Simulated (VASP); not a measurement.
C: single point with PBE

C:

```xyz
2
Lattice="0.0000 1.7496 1.7496 1.7496 0.0000 1.7496 1.7496 1.7496 0.0000" Properties=species:S:1:pos:R:3 pbc="T T T"
C     0.0000    0.0000    0.0000
C     0.8748    0.8748    0.8748
```

This cell differs from its parent crystal: volume scaled by 0.9405.

```yaml
Program: VASP 6.6.1
Task: single point
Functional: PBE
Potentials_or_basis: VASP PAW PBE potentials, release 64 (C)
Cutoff: 520 eV
k_mesh: 13 × 13 × 13
Occupations: fermi-dirac, width 0.05 eV
Spin: no spin polarisation
```

```yaml
Pressure: 30.7 GPa
Band_gap_on_the_k_mesh: 4.27 eV, indirect (least direct gap 5.75 eV)
```

Levels at points of the mesh, in eV from the valence-band top:
```csv
k point,band 1,band 2,band 3,band 4,band 5,band 6,band 7,band 8,band 9
"(0.00, 0.00, 0.00)",-22.26,0.00,0.00,0.00,5.75,5.75,5.75,14.67,20.05
```

Wall time 6.1 s on 1 thread of Intel Xeon 6975P-C, with other jobs on the host, peak memory 0.12 GiB.

 A k mesh can miss the band edges.
